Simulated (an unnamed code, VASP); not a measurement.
KF: VASP beside the unnamed code

File INCAR:

```
SYSTEM = KF
ALGO = Normal
EDIFF = 1E-6
ENCUT = 520
GGA = PE
ISIF = 2
ISMEAR = 0
LASPH = .TRUE.
LCHARG = .FALSE.
LREAL = .FALSE.
LWAVE = .FALSE.
NBANDS = 15
NELM = 60
PREC = Accurate
SIGMA = 0.05
```

KPOINTS

```
k-points
0
G
  8 8 8
  0 0 0
```

Contents of POSCAR:

```
KF
1.0
    0.0000000000      2.7105354767      2.8121805571
    2.8528385892      0.0000000000      2.8121805571
    2.8528385892      2.7105354767      0.0000000000
K F
1 1
Direct
    0.0000000000      0.0000000000      0.0000000000
    0.5000000000      0.5000000000      0.5000000000
```

Input for the unnamed code:

```yaml
crystal:
  lattice:
    - [0.0, 2.7105354767, 2.8121805571]
    - [2.8528385892, 0.0, 2.8121805571]
    - [2.8528385892, 2.7105354767, 0.0]
  atoms:
    - { symbol: K, position: [0.0, 0.0, 0.0] }
    - { symbol: F, position: [0.5, 0.5, 0.5] }
basis:
  ecutwfc: 520.0
kpoints:
  mp_grid: { grid: [8, 8, 8] }
hamiltonian:
  xc: pbe
scf:
  occupations: { method: gaussian, width: 0.05 }
output:
  forces: true
  stress: true
  eigenvalues: true
  write_density: true
  write_potential: true
  elf: true
  volumetric_format: npy
```

Change from the starting cell: normal strain along x +0.0525, normal strain along z +0.0375.

Alike in both runs: task single point; functional PBE; k mesh 8 × 8 × 8; occupations gaussian, width 0.05 eV; no spin polarisation.

```csv
,VASP,unnamed code
version,VASP 6.6.1,unnamed code
potentials or method,"VASP PAW PBE potentials, release 64 (K_sv, F)","scalar-relativistic, plane waves, PAW"
plane-wave cutoff (eV),520,520
valence electrons in the cell,16,16
```

```tsv
	VASP	unnamed code	unnamed code less VASP
gap on the k mesh at the Fermi level (eV)	5.50	5.51	+0.014
least direct gap on the mesh (eV)	5.50	5.51	+0.014
pressure (GPa)	-2.0	-1.9	+0.03
traceless stress, the component that is largest in VASP (GPa)	0.85	0.81	-0.040
```

The functional is the same, so the differences come from potentials, cutoffs and numerics.

How long it took:

- unnamed code: 2.2 s of wall time on 1 thread of an Intel Xeon 6975P-C (Granite Rapids), started by `dft run input.yaml --threads 1 --pin off --max-ram 2048MiB --backend cpu --events-out ev --progress --plain --runs-dir out`.

Each run was timed once on a host shared with other jobs, which can slow it. A run may also have computed things that aren't shown. The unnamed code was a development build.
